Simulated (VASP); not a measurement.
# Be3CdS4 (P-3m1) in VASP: single point with PBE

Aim: the single point of Be3CdS4 with PBE.

All numbers are computed with VASP 6.6.1; they aren't measurements. Logs are shortened: lines on timing, memory, paths and dates and some standing lists are left out, and cuts for length are marked.

**1. The cell of the first run**

Symmetry: P-3m1, No. 164, trigonal system. Conventional cell: a = 3.983 Å, b = 3.983 Å, c = 9.787 Å, α = 90.00°, β = 90.00°, γ = 120.00°. Within 2.6 Å of Be (site symmetry 2/m) lie 4 Be at 1.99 Å and 4 S at 2.44 Å. Within 3.5 Å of Cd (site symmetry -3m) lie 8 S at 2.67 to 3.49 Å. Within 3.2 Å of S (site symmetry 3m) lie 6 Be at 2.44 Å and 4 S at 2.81 to 3.13 Å. S (site symmetry 3m) has 3 Cd at 2.67 Å and 6 S at 3.13 to 3.57 Å and 3 Be at 3.71 Å within 3.8 Å.

The cell was generated, and may not be a known phase.

**2. Single point, PBE**

Input file INCAR:

```
SYSTEM = Be3CdS4
ALGO = Normal
EDIFF = 1E-6
ENCUT = 600
GGA = PE
GGA_COMPAT = .False.
ISIF = 2
ISMEAR = 0
LASPH = .True.
LCHARG = .False.
LREAL = .False.
LWAVE = .False.
NBANDS = 31
NELM = 120
PREC = Accurate
SIGMA = 0.15
```

Input file KPOINTS:

```
k-points
0
Gamma
  3 3 2
  0 0 0
```

Input file POSCAR:

```
Be3CdS4
1.0
    3.9830101085      0.0000000000      0.0000000000
   -1.9915050542      3.4493879374      0.0000000000
    0.0000000000      0.0000000000      9.7866123662
Be Cd S
3 1 4
Direct
    0.5000000000      0.0000000000      0.5000000000
    0.0000000000      0.5000000000      0.5000000000
    0.5000000000      0.5000000000      0.5000000000
    0.0000000000      0.0000000000      0.0000000000
    0.0000000000      0.0000000000      0.3564969451
    0.0000000000      0.0000000000      0.6435030549
    0.3333333333      0.6666666667      0.8606491409
    0.6666666667      0.3333333333      0.1393508591
```

Potentials or basis: VASP PAW PBE potentials, release 64 (Be, Cd, S).

The run is started by

```sh
cat potpaw_PBE.64/Be/POTCAR potpaw_PBE.64/Cd/POTCAR potpaw_PBE.64/S/POTCAR > POTCAR
mpirun -np 1 vasp_std > vasp.out
```

OUTCAR:

```text
SYSTEM = Be3CdS4
   EDIFF = 1E-6
   ENCUT = 600
   GGA = PE
   ISIF = 2
   ISMEAR = 0
   LASPH = .True.
   LREAL = .False.
   NELM = 120
   PREC = Accurate

 ion  position               nearest neighbor table
   1  0.500  0.000  0.500-   3 1.99   3 1.99   2 1.99   2 1.99   5 2.44   5 2.44   6 2.44   6 2.44

   2  0.000  0.500  0.500-   1 1.99   1 1.99   3 1.99   3 1.99   5 2.44   6 2.44   5 2.44   6 2.44

   3  0.500  0.500  0.500-   1 1.99   1 1.99   2 1.99   2 1.99   5 2.44   6 2.44   5 2.44   6 2.44

   4  0.000  0.000  0.000-   7 2.67   8 2.67   7 2.67   8 2.67   8 2.67   7 2.67
   5  0.000  0.000  0.356-   2 2.44   2 2.44   3 2.44   3 2.44   1 2.44   1 2.44
   6  0.000  0.000  0.644-   2 2.44   2 2.44   3 2.44   3 2.44   1 2.44   1 2.44
   7  0.333  0.667  0.861-   4 2.67   4 2.67   4 2.67
   8  0.667  0.333  0.139-   4 2.67   4 2.67   4 2.67

  LATTYP: Found a hexagonal cell.
 ALAT       =     3.9830101085
 C/A-ratio  =     2.4570895126

  Lattice vectors:

 A1 = (   3.9830101085,   0.0000000000,   0.0000000000)
 A2 = (  -1.9915050542,   3.4493879374,   0.0000000000)
 A3 = (   0.0000000000,   0.0000000000,   9.7866123662)

Analysis of symmetry for initial positions (statically):
=====================================================================
 Subroutine PRICEL returns:
 Original cell was already a primitive cell.

 Routine SETGRP: Setting up the symmetry group for a
 hexagonal supercell.

 Subroutine GETGRP returns: Found 12 space group operations
 (whereof 12 operations were pure point group operations)
 out of a pool of 24 trial point group operations.

The static configuration has the point symmetry D_3d.

Analysis of symmetry for dynamics (positions and initial velocities):
=====================================================================
 Subroutine PRICEL returns:
 Original cell was already a primitive cell.

 Routine SETGRP: Setting up the symmetry group for a
 hexagonal supercell.

 Subroutine GETGRP returns: Found 12 space group operations
 (whereof 12 operations were pure point group operations)
 out of a pool of 24 trial point group operations.

The dynamic configuration has the point symmetry D_3d.

 Subroutine INISYM returns: Found 12 space group operations
 (whereof 12 operations are pure point group operations),
 and found     1 'primitive' translations

----------------------------------------------------------------------------------------

                                     Primitive cell

  volume of cell :     134.4577

  direct lattice vectors                    reciprocal lattice vectors
     3.983010108  0.000000000  0.000000000     0.251066398  0.144953252  0.000000000
    -1.991505054  3.449387937  0.000000000     0.000000000  0.289906505  0.000000000
     0.000000000  0.000000000  9.786612366     0.000000000  0.000000000  0.102180403

  length of vectors
     3.983010108  3.983010108  9.786612366     0.289906505  0.289906505  0.102180403

  position of ions in fractional coordinates (direct lattice)
     0.500000000  0.000000000  0.500000000
     0.000000000  0.500000000  0.500000000
     0.500000000  0.500000000  0.500000000
     0.000000000  0.000000000  0.000000000
     0.000000000  0.000000000  0.356496945
     0.000000000  0.000000000  0.643503055
     0.333333333  0.666666667  0.860649141
     0.666666667  0.333333333  0.139350859

  ion indices of the primitive-cell ions
   primitive index   ion index
                 1           1
                 2           2
                 3           3
                 4           4
                 5           5
                 6           6
                 7           7
                 8           8

----------------------------------------------------------------------------------------

 KPOINTS: k-points

Automatic generation of k-mesh.
 Grid dimensions read from file:
 generate k-points for:    3    3    2

 Generating k-lattice:

  Cartesian coordinates                     Fractional coordinates (reciprocal lattice)
     0.083688799  0.048317751  0.000000000     0.333333333  0.000000000  0.000000000
     0.000000000  0.096635502  0.000000000     0.000000000  0.333333333  0.000000000
     0.000000000  0.000000000  0.051090202     0.000000000  0.000000000  0.500000000

  Length of vectors
     0.096635502  0.096635502  0.051090202

  Shift w.r.t. Gamma in fractional coordinates (k-lattice)
     0.000000000  0.000000000  0.000000000

 Subroutine IBZKPT returns following result:
 ===========================================

 Found      6 irreducible k-points:

 Following reciprocal coordinates:
            Coordinates               Weight
  0.000000  0.000000  0.000000      1.000000
  0.333333 -0.000000  0.000000      6.000000
  0.333333  0.333333  0.000000      2.000000
  0.000000  0.000000  0.500000      1.000000
  0.333333 -0.000000  0.500000      6.000000
  0.333333  0.333333  0.500000      2.000000
   k-points           NKPTS =      6   k-points in BZ     NKDIM =      6   number of bands    NBANDS=     31
   number of dos      NEDOS =    301   number of ions     NIONS =      8
   total plane-waves  NPLWV =  81920
   dimension x,y,z NGX =    32 NGY =   32 NGZ =   80
   dimension x,y,z NGXF=    64 NGYF=   64 NGZF=  160
   ions per type =               3   1   4
   NGX,Y,Z   is equivalent  to a cutoff of  13.36, 13.36, 13.59 a.u.
   NGXF,Y,Z  is equivalent  to a cutoff of  26.71, 26.71, 27.18 a.u.
 SYSTEM =  Be3CdS4
   PREC   = accura    normal or accurate (medium, high low for compatibility)
   ISTART =      0    job   : 0-new  1-cont  2-samecut
   ICHARG =      2    charge: 1-file 2-atom 10-const
   ISPIN  =      1    spin polarized calculation?
   LNONCOLLINEAR =      F non collinear calculations
   LSORBIT =      F    spin-orbit coupling
   LASPH  =      T    aspherical Exc in radial PAW
   ENCUT  =  600.0 eV  44.10 Ry    6.64 a.u.   7.96  7.96 19.55*2*pi/ulx,y,z
   NELM   =    120;   NELMIN=  2; NELMDL= -5     # of ELM steps
   EDIFF  = 0.1E-05   stopping-criterion for ELM
   LREAL  =      F    real-space projection
   EDIFFG = 0.1E-04   stopping-criterion for IOM
   NSW    =      0    number of steps for IOM
   IBRION =     -1    ionic relax: 0-MD 1-quasi-New 2-CG
   NFREE  =      0    steps in history (QN), initial steepest desc. (CG)
   ISIF   =      2    stress and relaxation
   ISYM   =      2    0-nonsym 1-usesym 2-fastsym
   POTIM  = 0.5000    time-step for ionic-motion
   TEBEG  =    0.0;   TEEND  =   0.0 temperature during run
   PSTRESS=    0.0 pullay stress
   NELECT =      42.0000    total number of electrons
   NUPDOWN=      -1.0000    fix difference up-down
   EMIN   =  10.00;   EMAX   =-10.00  energy-range for DOS
   EFERMI =   0.00;   METHOD = LEGACY
   ISMEAR =     0;   SIGMA  =   0.15  broadening in eV -4-tet -1-fermi 0-gaus
   EFERMI_NEDOS =   21; number of points for ismear=-14 and -15
   IALGO  =     38    algorithm
   IMIX   =      4    mixing-type and parameters
     AMIX     =   0.40;   BMIX     =  1.00
     AMIX_MAG =   1.60;   BMIX_MAG =  1.00
  volume/ion in A,a.u.               =      16.81       113.42
  Fermi-wavevector in a.u.,A,eV,Ry     =   1.110783  2.099076 16.787404  1.233839
  Thomas-Fermi vector in A             =   2.247339
   LORBIT       =      0    0 simple, 1 ext, 2 COOP (PROOUT), +10 PAW based schemes
   GGA     = PE    functional components
   LHFCALC =     F    Hartree Fock is set to
   AEXX    =    0.0000 exact exchange contribution
   IVDW    =     0    specifies the selected vdW correction
   LEPSILON=     F    determine dielectric tensor
   LRPA    =     F    only Hartree local field effects (RPA)
 non-spin polarized calculation
 Gauss-broadening in eV      SIGMA  =   0.15
  energy-cutoff  :      600.00
  volume of cell :      134.46
 maximum number of plane-waves:      4548
 NGX is ok and might be reduce to    32

 number of electron      41.9999998 magnetization

 Free energy of the ion-electron system (eV)
  ---------------------------------------------------
  ext. energy  EPLUGINS =         0.00000000
  ---------------------------------------------------
  free energy    TOTEN  =       -26.61092123 eV

  energy without entropy =      -26.55009314  energy(sigma->0) =      -26.58050719

 E-fermi :   3.6773     XC(G=0):  -9.7212

 val. band max:        3.5551348514   @ k =   0.0000   0.0000   0.0000
 cond. band min:       3.7424102191   @ k =   0.3333  -0.0000   0.0000
 fundamental gap:      0.1872753677
 Fermi energy:         3.6772718335

 k-point     1 :       0.0000    0.0000    0.0000
  band No.  band energies     occupation
      1     -10.8384      2.00000
      2      -9.3406      2.00000
      3      -8.6799      2.00000
      4      -7.4331      2.00000
      5      -4.1708      2.00000
      6      -4.1708      2.00000
[... 23 lines left out ...]
     30       8.7097      0.00000
     31       9.3762      0.00000

 k-point     2 :       0.3333   -0.0000    0.0000
  band No.  band energies     occupation
      1     -10.4400      2.00000
      2      -8.8709      2.00000
      3      -8.1951      2.00000
      4      -7.7030      2.00000
      5      -4.0798      2.00000
      6      -3.9586      2.00000
[... 23 lines left out ...]
     30      10.3704      0.00000
     31      10.8811      0.00000

 k-point     3 :       0.3333    0.3333    0.0000
  band No.  band energies     occupation
      1     -10.2046      2.00000
      2      -8.5292      2.00000
      3      -7.9162      2.00000
      4      -7.9162      2.00000
      5      -3.8733      2.00000
      6      -3.8733      2.00000
[... 23 lines left out ...]
     30      11.3919      0.00000
     31      11.4367      0.00000

 k-point     4 :       0.0000    0.0000    0.5000
  band No.  band energies     occupation
      1     -10.8219      2.00000
      2      -9.5111      2.00000
      3      -8.2942      2.00000
      4      -7.7081      2.00000
      5      -4.1709      2.00000
      6      -4.1709      2.00000
[... 23 lines left out ...]
     30       8.4147      0.00000
     31       9.5099      0.00000

 k-point     5 :       0.3333   -0.0000    0.5000
  band No.  band energies     occupation
      1     -10.4345      2.00000
      2      -8.9361      2.00000
      3      -8.0023      2.00000
      4      -7.8363      2.00000
      5      -4.0800      2.00000
      6      -3.9598      2.00000
[... 23 lines left out ...]
     30       9.6886      0.00000
     31      11.1265      0.00000

 k-point     6 :       0.3333    0.3333    0.5000
  band No.  band energies     occupation
      1     -10.2032      2.00000
      2      -8.5339      2.00000
      3      -7.9161      2.00000
      4      -7.9161      2.00000
      5      -3.8712      2.00000
      6      -3.8712      2.00000
[... 23 lines left out ...]
     30      11.4111      0.00000
     31      12.1761      0.00000

------------------------ aborting loop because EDIFF is reached ----------------------------------------

  FORCE on cell =-STRESS in cart. coord.  units (eV):
  Direction    XX          YY          ZZ          XY          YZ          ZX
  --------------------------------------------------------------------------------------
  -------------------------------------------------------------------------------------
  Total       -0.2573496     -0.2573496      0.4919307     -0.0000000      0.0000000      0.0000000
  in kB       -3.0665373     -3.0665373      5.8617683     -0.0000000      0.0000000      0.0000000
  external PRESSURE =      -0.0904354 kB  Pullay stress =       0.0000000 kB

 VOLUME and BASIS-vectors are now :
 -----------------------------------------------------------------------------
  energy-cutoff  :      600.00
  volume of cell :      134.46
      direct lattice vectors                 reciprocal lattice vectors
     3.983010108  0.000000000  0.000000000     0.251066398  0.144953252  0.000000000
    -1.991505054  3.449387937  0.000000000     0.000000000  0.289906505  0.000000000
     0.000000000  0.000000000  9.786612366     0.000000000  0.000000000  0.102180403

 POSITION                                       TOTAL-FORCE (eV/Angst)
 -----------------------------------------------------------------------------------
      1.99151      0.00000      4.89331        -0.000000      0.000000      0.000000
     -0.99575      1.72469      4.89331        -0.000000      0.000000      0.000000
      0.99575      1.72469      4.89331        -0.000000      0.000000      0.000000
      0.00000      0.00000      0.00000        -0.000000      0.000000      0.000000
      0.00000      0.00000      3.48890        -0.000000      0.000000      0.081328
      0.00000      0.00000      6.29771        -0.000000     -0.000000     -0.081328
     -0.00000      2.29959      8.42284        -0.000000      0.000000      0.038070
      1.99151      1.14980      1.36377         0.000000     -0.000000     -0.038070
 -----------------------------------------------------------------------------------
    total drift:                                0.000000     -0.000000      0.000000

  FREE ENERGIE OF THE ION-ELECTRON SYSTEM (eV)
  ---------------------------------------------------
  free  energy   TOTEN  =       -26.6109212294 eV

  energy  without entropy=      -26.5500931426  energy(sigma->0) =      -26.58050719
```

Run time: 42 s. Hardware: 1 thread of Intel Xeon (Emerald Rapids), shared host; peak memory 0.27 GiB.

What came out:

| Property | Result |
| --- | --- |
| Free energy | -26.6109 eV |
| Pressure | 0.0 GPa |
| Largest force | 0.081 eV/Å |
| Band gap on the k mesh | zero (bands 21 and 22 overlap by 0.41 eV) |

Forces in eV/Å, atoms in the order of the input:
```
Be   0.000  0.000  0.000
Be   0.000  0.000  0.000
Be   0.000  0.000  0.000
Cd   0.000  0.000  0.000
S    0.000  0.000  0.081
S    0.000  0.000 -0.081
S    0.000  0.000  0.038
S    0.000  0.000 -0.038
```

Stress tensor (GPa, compression positive):
```
-0.31  0.00  0.00
 0.00 -0.31  0.00
 0.00  0.00  0.59
```

Caveat: the k points lie up to 0.61 Å⁻¹ apart; semilocal functionals underestimate gaps, and a narrow one can read as zero.

The gap in the log of VASP goes by the Fermi energy; the results here count the filled bands.